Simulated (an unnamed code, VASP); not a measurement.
## Two plane-wave programs on Y2Al3B2

POSCAR

```
Y2Al3B2
1.0
    0.0000000000      3.8679310000      0.0000000000
    4.8979350000     -1.9339650000      0.0000000000
    1.2492800000      0.0000000000     -6.2181440000
Y Al B
2 3 2
Direct
    0.6202000000      0.2404000000      0.6770000000
    0.3798000000      0.7596000000      0.3230000000
    0.3058000000      0.6116000000      0.8658000000
    0.6942000000      0.3884000000      0.1342000000
    0.0000000000      0.0000000000      0.0000000000
    0.0931000000      0.1862000000      0.3597000000
    0.9069000000      0.8138000000      0.6403000000
```

INCAR.step1

```
PREC = Accurate ; ENCUT = 520
ISMEAR = -1 ; SIGMA = 0.1
LREAL = False ; LASPH = True
NELM = 80 ; NBANDS = 28
GGA = PE ; ALGO = Normal
EDIFF = 1E-4 ; LWAVE = True
LCHARG = False
```

The input INCAR.step2:

```
PREC = Accurate ; ENCUT = 520
EDIFF = 1E-6 ; ISMEAR = -1
SIGMA = 0.1 ; LREAL = False
LASPH = True ; NELM = 80
ALGO = Normal ; ISIF = 2
LWAVE = False ; LCHARG = False
METAGGA = R2SCAN ; LMIXTAU = True
NBANDS = 28 ; ISTART = 1
```

The input KPOINTS:

```
Automatic mesh
0
Gamma
  7 7 4
```

Input for the unnamed code:

```yaml
crystal:
  lattice:
    - [0.0, 3.867931, 0.0]
    - [4.897935, -1.933965, 0.0]
    - [1.24928, 0.0, -6.218144]
  atoms:
    - { symbol: "Y", position: [0.6202, 0.2404, 0.677] }
    - { symbol: "Y", position: [0.3798, 0.7596, 0.323] }
    - { symbol: Al, position: [0.3058, 0.6116, 0.8658] }
    - { symbol: Al, position: [0.6942, 0.3884, 0.1342] }
    - { symbol: Al, position: [0.0, 0.0, 0.0] }
    - { symbol: B, position: [0.0931, 0.1862, 0.3597] }
    - { symbol: B, position: [0.9069, 0.8138, 0.6403] }
  symmetry: { tolerance: 0.0003 }
kpoints:
  mp_grid: { grid: [7, 7, 4], shift: [0, 0, 0] }
  band_path:
    path:
      - [0.0, 0.0, 0.0]
      - [0.58110113, -0.29055056, 0.0]
      - [0.41889887, -0.70944944, 0.0]
      - [0.0, -0.5, 0.0]
      - [0.0, 0.0, 0.0]
      - [0.0, -0.5, -0.5]
      - [0.44357192, -0.72178596, -0.5]
      - [0.55642808, -0.27821404, -0.5]
      - [0.0, 0.0, -0.5]
      - [0.0, 0.0, 0.0]
      - [0.5, -0.5, -0.5]
    npoints: 6
magnetization:
  spin_polarized: false
scf:
  occupations: { method: fermi_dirac }
  lower_state_search: "off"
  max_iter: 200
hamiltonian:
  pseudopotentials: { kind: paw }
  xc: r2scan
basis:
  ecutwfc: 500
  fft_grid_basis: typed
output:
  forces: true
  stress: true
  eigenvalues: true
  bader: true
  populations: true
  elf: true
  write_potential: true
  volumetric_format: npy
  dos:
    e_range: [-12, 8]
    de: 0.05
    projected: { site_lists: { Al: [Al], B: [B], "Y": ["Y"] } }
checkpoint:
  read: saved_state
```

Alike in both runs: task single point; functional r2SCAN; k mesh 7 × 7 × 4; no spin polarisation.

|  | VASP | unnamed code |
| --- | --- | --- |
| version | VASP 6.6.1 | unnamed code |
| potentials or method | VASP PAW PBE potentials, release 64 (Y_sv, Al, B) | PAW plane waves |
| plane-wave cutoff (eV) | 520 | 500 |
| occupations | fermi-dirac, width 0.1 eV | fermi-dirac |
| valence electrons in the cell | 37 | 37 |

```tsv
	VASP	unnamed code	unnamed code less VASP
pressure (GPa)	-4.0	-3.9	+0.12
traceless stress, the component that is largest in VASP (GPa)	-1.58	-1.59	-0.006
rms of the force components (eV/Å)	0.822	0.825	+0.0033
```

VASP's potentials were made for PBE, not for r2SCAN. Atom by atom the forces differ by 0.004 eV/Å (rms over components).
